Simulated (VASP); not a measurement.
# Ag (I4/mmm) in VASP: notebook, part 2 of 3

VASP 6.6.1. Earlier steps stand in the parts before.

### 3 Single point, r2SCAN (strain +0.000 along x and y, +0.015 along z)

Contents of POSCAR:

```
Ag
1.0
    0.0000000000      2.0431000000      2.0737465000
    2.0431000000      0.0000000000      2.0737465000
    2.0431000000      2.0431000000      0.0000000000
Ag
1
Direct
    0.0000000000      0.0000000000      0.0000000000
```

Contents of INCAR.step1:

```
SYSTEM = Ag
ALGO     = Normal         ! electronic algorithm
EDIFF    = 1E-4           ! SCF threshold, eV
ENCUT    = 520            ! plane-wave cutoff, eV
GGA      = PE             ! functional
ISMEAR   = 0              ! smearing method
LASPH    = .True.         ! aspherical terms in the spheres
LCHARG   = .False.        ! write CHGCAR
LREAL    = .False.        ! projectors in reciprocal space
LWAVE    = .True.         ! write WAVECAR
NBANDS   = 12             ! bands
NELM     = 100            ! most SCF steps
PREC     = Accurate       ! precision mode
SIGMA    = 0.15           ! smearing width, eV
```

Contents of INCAR.step2:

```
SYSTEM = Ag
ALGO     = Normal         ! electronic algorithm
EDIFF    = 1E-7           ! SCF threshold, eV
ENCUT    = 520            ! plane-wave cutoff, eV
ISIF     = 2              ! what is computed and relaxed
ISMEAR   = 0              ! smearing method
ISTART   = 1            
LASPH    = .True.         ! aspherical terms in the spheres
LCHARG   = .True.         ! write CHGCAR
LELF     = .True.         ! ELF
LMIXTAU  = .True.       
LREAL    = .False.        ! projectors in reciprocal space
LVHAR    = .True.       
LWAVE    = .False.        ! write WAVECAR
METAGGA  = R2SCAN         ! meta-GGA
NBANDS   = 12             ! bands
NELM     = 100            ! most SCF steps
PREC     = Accurate       ! precision mode
SIGMA    = 0.15           ! smearing width, eV
```

Contents of KPOINTS:

```
k-points
0
Gamma
  20 20 20
  0 0 0
```

Potentials or basis: VASP PAW PBE potentials, release 64 (Ag).

Launch:

```
$ cat potpaw_PBE.64/Ag/POTCAR > POTCAR
$ cp INCAR.step1 INCAR
$ mpirun -np 1 vasp_std > vasp.out
$ cp INCAR.step2 INCAR
$ mpirun -np 1 vasp_std > vasp.out
```

OUTCAR:

```text
SYSTEM = Ag
   EDIFF = 1E-7
   ENCUT = 520
   ISIF = 2
   ISMEAR = 0
   ISTART = 1
   LASPH = .True.
   LREAL = .False.
   METAGGA = R2SCAN
   NELM = 100
   PREC = Accurate

 ion  position               nearest neighbor table
   1  0.000  0.000  0.000-

  LATTYP: Found a body centered tetragonal cell.
 ALAT       =     2.8893797293
 C/A-ratio  =     1.4354267658

  Lattice vectors:

 A1 = (  -2.0431000000,   0.0000000000,   2.0737465000)
 A2 = (   2.0431000000,   0.0000000000,   2.0737465000)
 A3 = (   0.0000000000,   2.0431000000,  -2.0737465000)

Analysis of symmetry for initial positions (statically):
=====================================================================
 Subroutine PRICEL returns:
 Original cell was already a primitive cell.

 Routine SETGRP: Setting up the symmetry group for a
 body centered tetragonal supercell.

 Subroutine GETGRP returns: Found 16 space group operations
 (whereof 16 operations were pure point group operations)
 out of a pool of 16 trial point group operations.

The static configuration has the point symmetry D_4h.

Analysis of symmetry for dynamics (positions and initial velocities):
=====================================================================
 Subroutine PRICEL returns:
 Original cell was already a primitive cell.

 Routine SETGRP: Setting up the symmetry group for a
 body centered tetragonal supercell.

 Subroutine GETGRP returns: Found 16 space group operations
 (whereof 16 operations were pure point group operations)
 out of a pool of 16 trial point group operations.

The dynamic configuration has the point symmetry D_4h.

 Subroutine INISYM returns: Found 16 space group operations
 (whereof 16 operations are pure point group operations),
 and found     1 'primitive' translations

----------------------------------------------------------------------------------------

                                     Primitive cell

  volume of cell :      17.3127

  direct lattice vectors                    reciprocal lattice vectors
     0.000000000  2.043100000  2.073746500    -0.244726151  0.244726151  0.241109509
     2.043100000  0.000000000  2.073746500     0.244726151 -0.244726151  0.241109509
     2.043100000  2.043100000  0.000000000     0.244726151  0.244726151 -0.241109509

  length of vectors
     2.911130735  2.911130735  2.889379729     0.421800395  0.421800395  0.421800395

  position of ions in fractional coordinates (direct lattice)
     0.000000000  0.000000000  0.000000000

  ion indices of the primitive-cell ions
   primitive index   ion index
                 1           1

----------------------------------------------------------------------------------------

 KPOINTS: k-points

Automatic generation of k-mesh.
 Grid dimensions read from file:
 generate k-points for:   20   20   20

 Generating k-lattice:

  Cartesian coordinates                     Fractional coordinates (reciprocal lattice)
    -0.012236308  0.012236308  0.012055475     0.050000000  0.000000000  0.000000000
     0.012236308 -0.012236308  0.012055475     0.000000000  0.050000000  0.000000000
     0.012236308  0.012236308 -0.012055475     0.000000000  0.000000000  0.050000000

  Length of vectors
     0.021090020  0.021090020  0.021090020

  Shift w.r.t. Gamma in fractional coordinates (k-lattice)
     0.000000000  0.000000000  0.000000000

 Subroutine IBZKPT returns following result:
 ===========================================

 Found    641 irreducible k-points:

 Following reciprocal coordinates:
            Coordinates               Weight
  0.000000  0.000000  0.000000      1.000000
  0.050000 -0.000000  0.000000      8.000000
  0.100000 -0.000000  0.000000      8.000000
  0.150000  0.000000  0.000000      8.000000
  0.200000 -0.000000  0.000000      8.000000
  0.250000 -0.000000  0.000000      8.000000
[... 16 lines left out ...]
 -0.400000  0.050000  0.000000      8.000000
 -0.350000  0.050000  0.000000      8.000000
 [... further k-points ...]
   k-points           NKPTS =    641   k-points in BZ     NKDIM =    641   number of bands    NBANDS=     12
   number of dos      NEDOS =    301   number of ions     NIONS =      1
   total plane-waves  NPLWV =  13824
   dimension x,y,z NGX =    24 NGY =   24 NGZ =   24
   dimension x,y,z NGXF=    48 NGYF=   48 NGZF=   48
   ions per type =               1
   NGX,Y,Z   is equivalent  to a cutoff of  13.71, 13.71, 13.81 a.u.
   NGXF,Y,Z  is equivalent  to a cutoff of  27.41, 27.41, 27.62 a.u.
 SYSTEM =  Ag
   PREC   = accura    normal or accurate (medium, high low for compatibility)
   ISTART =      1    job   : 0-new  1-cont  2-samecut
   ICHARG =      0    charge: 1-file 2-atom 10-const
   ISPIN  =      1    spin polarized calculation?
   LNONCOLLINEAR =      F non collinear calculations
   LSORBIT =      F    spin-orbit coupling
   LASPH  =      T    aspherical Exc in radial PAW
   ENCUT  =  520.0 eV  38.22 Ry    6.18 a.u.   5.41  5.41  5.37*2*pi/ulx,y,z
   NELM   =    100;   NELMIN=  2; NELMDL=  0     # of ELM steps
   EDIFF  = 0.1E-06   stopping-criterion for ELM
   LREAL  =      F    real-space projection
   EDIFFG = 0.1E-05   stopping-criterion for IOM
   NSW    =      0    number of steps for IOM
   IBRION =     -1    ionic relax: 0-MD 1-quasi-New 2-CG
   NFREE  =      0    steps in history (QN), initial steepest desc. (CG)
   ISIF   =      2    stress and relaxation
   ISYM   =      2    0-nonsym 1-usesym 2-fastsym
   POTIM  = 0.5000    time-step for ionic-motion
   TEBEG  =    0.0;   TEEND  =   0.0 temperature during run
   PSTRESS=    0.0 pullay stress
   NELECT =      11.0000    total number of electrons
   NUPDOWN=      -1.0000    fix difference up-down
   EMIN   =  10.00;   EMAX   =-10.00  energy-range for DOS
   EFERMI =   0.00;   METHOD = LEGACY
   ISMEAR =     0;   SIGMA  =   0.15  broadening in eV -4-tet -1-fermi 0-gaus
   EFERMI_NEDOS =   21; number of points for ismear=-14 and -15
   IALGO  =     38    algorithm
   IMIX   =      4    mixing-type and parameters
     AMIX     =   0.40;   BMIX     =  1.00
     AMIX_MAG =   1.60;   BMIX_MAG =  1.00
  volume/ion in A,a.u.               =      17.31       116.83
  Fermi-wavevector in a.u.,A,eV,Ry     =   1.407400  2.659600 26.950061  1.980774
  Thomas-Fermi vector in A             =   2.529663
   LORBIT       =      0    0 simple, 1 ext, 2 COOP (PROOUT), +10 PAW based schemes
   METAGGA = R2SCAN    functional components
   LHFCALC =     F    Hartree Fock is set to
   AEXX    =    0.0000 exact exchange contribution
   IVDW    =     0    specifies the selected vdW correction
   LEPSILON=     F    determine dielectric tensor
   LRPA    =     F    only Hartree local field effects (RPA)
 non-spin polarized calculation
 Gauss-broadening in eV      SIGMA  =   0.15
  energy-cutoff  :      520.00
  volume of cell :       17.31
 maximum number of plane-waves:       487
 NGX is ok and might be reduce to    24

 number of electron      10.9999998 magnetization

 Free energy of the ion-electron system (eV)
  ---------------------------------------------------
  ext. energy  EPLUGINS =         0.00000000
  ---------------------------------------------------
  free energy    TOTEN  =       -21.36095706 eV

  energy without entropy =      -21.35880192  energy(sigma->0) =      -21.35987949

 E-fermi :   8.2331     XC(G=0): -12.8629

 val. band max:        8.2254100605   @ k =  -0.0500   0.4000   0.3500
 cond. band min:       8.2597215868   @ k =   0.4500   0.3500   0.0000
 fundamental gap:      0.0343115262
 Fermi energy:         8.2330969092

 k-point     1 :       0.0000    0.0000    0.0000
  band No.  band energies     occupation
      1       0.3784      2.00000
      2       3.0764      2.00000
      3       3.1703      2.00000
      4       3.1703      2.00000
      5       4.1059      2.00000
      6       4.2028      2.00000
      7      24.8403      0.00000
      8      28.3439      0.00000
      9      28.5348      0.00000
     10      28.5348      0.00000
     11      33.3925      0.00000
     12      34.2877      0.00000
[... 331 lines left out ...]
 k-point    24 :      -0.3500    0.0500    0.0000
  band No.  band energies     occupation
      1       1.7459      2.00000
      2       3.1476      2.00000
      3       3.2705      2.00000
      4       4.5396      2.00000
      5       4.5960      2.00000
      6       5.8613      2.00000
      7      15.1714      0.00000
      8      24.2528      0.00000
      9      26.3267      0.00000
     10      28.1300      0.00000
     11      31.6496      0.00000
     12      31.7860      0.00000

 [... further k-points ...]

------------------------ aborting loop because EDIFF is reached ----------------------------------------

  FORCE on cell =-STRESS in cart. coord.  units (eV):
  Direction    XX          YY          ZZ          XY          YZ          ZX
  --------------------------------------------------------------------------------------
  -------------------------------------------------------------------------------------
  Total        0.0154845      0.0154845     -0.0470759      0.0000000     -0.0000000     -0.0000000
  in kB        1.4329897      1.4329897     -4.3565701      0.0000000     -0.0000000     -0.0000000
  external PRESSURE =      -0.4968636 kB  Pullay stress =       0.0000000 kB

 VOLUME and BASIS-vectors are now :
 -----------------------------------------------------------------------------
  energy-cutoff  :      520.00
  volume of cell :       17.31
      direct lattice vectors                 reciprocal lattice vectors
     0.000000000  2.043100000  2.073746500    -0.244726151  0.244726151  0.241109509
     2.043100000  0.000000000  2.073746500     0.244726151 -0.244726151  0.241109509
     2.043100000  2.043100000  0.000000000     0.244726151  0.244726151 -0.241109509

 POSITION                                       TOTAL-FORCE (eV/Angst)
 -----------------------------------------------------------------------------------
      0.00000      0.00000      0.00000        -0.000000      0.000000      0.000000
 -----------------------------------------------------------------------------------
    total drift:                               -0.000000      0.000000     -0.000000

  FREE ENERGIE OF THE ION-ELECTRON SYSTEM (eV)
  ---------------------------------------------------
  free  energy   TOTEN  =       -21.3609570621 eV

  energy  without entropy=      -21.3588019163  energy(sigma->0) =      -21.35987949
```

It took 2.6 min on 1 thread of Intel Xeon 6975P-C (Granite Rapids), shared host; peak memory 0.25 GiB.

What came out:

| Quantity | Value |
| --- | --- |
| Free energy | -21.3610 eV |
| Pressure | 0.0 GPa |
| Band gap on the k mesh | zero (an odd number of electrons rules out a gap without spin polarisation) |

Stress tensor (GPa, compression positive):
```
 0.14  0.00  0.00
 0.00  0.14  0.00
 0.00  0.00 -0.44
```

Caveat: the cell differs from its parent crystal (strain +0.000 along x and y, +0.015 along z); the PAW data sets were made with another functional, which shifts forces and pressure a little.

### 4 Single point, r2SCAN (strain +0.015 along x and y, -0.015 along z)

Contents of POSCAR:

```
Ag
1.0
    0.0000000000      2.0737465000      2.0124535000
    2.0737465000      0.0000000000      2.0124535000
    2.0737465000      2.0737465000      0.0000000000
Ag
1
Direct
    0.0000000000      0.0000000000      0.0000000000
```

Contents of INCAR.step1:

```
SYSTEM = Ag
PREC = Accurate
ENCUT = 520
ISMEAR = 0
SIGMA = 0.15
LREAL = .False.
LASPH = .True.
NELM = 80
NBANDS = 12
GGA = PE
ALGO = Normal
EDIFF = 1E-4
LWAVE = .True.
LCHARG = .False.
```

Contents of INCAR.step2:

```
SYSTEM = Ag
PREC = Accurate
ENCUT = 520
EDIFF = 1E-6
ISMEAR = 0
SIGMA = 0.15
LREAL = .False.
LASPH = .True.
NELM = 80
ALGO = Normal
ISIF = 2
LWAVE = .False.
LCHARG = .False.
METAGGA = R2SCAN
LMIXTAU = .True.
NBANDS = 12
ISTART = 1
```

Contents of KPOINTS:

```
regular mesh
0
Gamma
  20 20 20
  0 0 0
```

Launch:

```
$ cat potpaw_PBE.64/Ag/POTCAR > POTCAR
$ cp INCAR.step1 INCAR
$ mpirun -np 1 vasp_std > vasp.out
$ cp INCAR.step2 INCAR
$ mpirun -np 1 vasp_std > vasp.out
```

Wall time 2.2 min (1 thread of Intel Xeon 6975P-C (Granite Rapids), shared host); peak memory 0.25 GiB.

It converged, with:

| Item | Value |
| --- | --- |
| Free energy | -21.3602 eV |
| Pressure | 0.0 GPa |
| Band gap on the k mesh | zero (an odd number of electrons rules out a gap without spin polarisation) |

Stress tensor (GPa, compression positive):
```
-0.34  0.00  0.00
 0.00 -0.34  0.00
 0.00  0.00  0.67
```

Levels at points of the mesh, in eV from the Fermi level:
| k point | band 4 | band 5 | band 6 | band 7 | band 8 | band 9 |
| --- | --- | --- | --- | --- | --- | --- |
| (0.00, 0.00, 0.00) | -4.98 | -4.18 | -3.99 | 16.62 | 20.11 | 20.11 |
| (0.50, 0.00, 0.00) | -3.33 | -3.24 | -0.30 | 3.61 | 15.78 | 18.08 |
| (0.50, 0.50, 0.00) | -3.07 | -3.07 | 2.09 | 7.35 | 10.68 | 10.68 |
| (0.50, 0.00, 0.50) | -3.15 | -3.02 | 1.55 | 6.59 | 11.22 | 11.26 |

Caveat: the cell differs from its parent crystal (strain +0.015 along x and y, -0.015 along z); the PAW data sets were made with another functional, which shifts forces and pressure a little.

### 5 Single point, r2SCAN (strain +0.000 along x and y, +0.030 along z)

Contents of POSCAR:

```
Ag
1.0
    0.0000000000      2.0431000000      2.1043930000
    2.0431000000      0.0000000000      2.1043930000
    2.0431000000      2.0431000000      0.0000000000
Ag
1
Direct
    0.0000000000      0.0000000000      0.0000000000
```

Contents of INCAR.step1:

```
PREC = Accurate ; ENCUT = 520
ISMEAR = 0 ; SIGMA = 0.15
LREAL = False ; LASPH = True
NELM = 80 ; NBANDS = 12
GGA = PE ; ALGO = Normal
EDIFF = 1E-4 ; LWAVE = True
LCHARG = False
```

Contents of INCAR.step2:

```
PREC = Accurate ; ENCUT = 520
EDIFF = 1E-6 ; ISMEAR = 0
SIGMA = 0.15 ; LREAL = False
LASPH = True ; NELM = 80
ALGO = Normal ; ISIF = 2
LWAVE = False ; LCHARG = False
METAGGA = R2SCAN ; LMIXTAU = True
NBANDS = 12 ; ISTART = 1
```

Contents of KPOINTS:

```
Automatic mesh
0
Gamma
  20 20 20
```

Launch:

```
$ cat potpaw_PBE.64/Ag/POTCAR > POTCAR
$ cp INCAR.step1 INCAR
$ mpirun -np 1 vasp_std > vasp.out
$ cp INCAR.step2 INCAR
$ mpirun -np 1 vasp_std > vasp.out
```

It took 2.1 min on 1 thread of Intel Xeon 6975P-C (Granite Rapids), shared host; peak memory 0.25 GiB.

Results (log left out):

```
Free energy            : -21.3589 eV
Pressure               : -1.5 GPa
Band gap on the k mesh : zero (an odd number of electrons rules out a gap without spin polarisation)
```

Stress tensor (GPa, compression positive):
```
-1.10  0.00  0.00
 0.00 -1.10  0.00
 0.00  0.00 -2.26
```

Levels at points of the mesh, in eV from the Fermi level:
```
           k point  band 3  band 4  band 5  band 6  band 7  band 8  band 9  band 10
(0.00, 0.00, 0.00)   -4.99   -4.99   -4.16   -3.97   16.57   19.86   20.22    20.22
(0.50, 0.00, 0.00)   -4.99   -3.32   -3.24   -0.26    3.53   15.72   18.00    18.63
(0.50, 0.50, 0.00)   -3.31   -3.09   -3.09    1.41    6.23   11.32   11.32    17.64
(0.50, 0.00, 0.50)   -3.33   -3.14   -3.00    1.91    6.97   10.77   10.80    17.14
```

Caveat: the cell differs from its parent crystal (strain +0.000 along x and y, +0.030 along z); the PAW data sets were made with another functional, which shifts forces and pressure a little.

[end of part 2 of 3]

The gap in the log of VASP goes by the Fermi energy; the results here count the filled bands.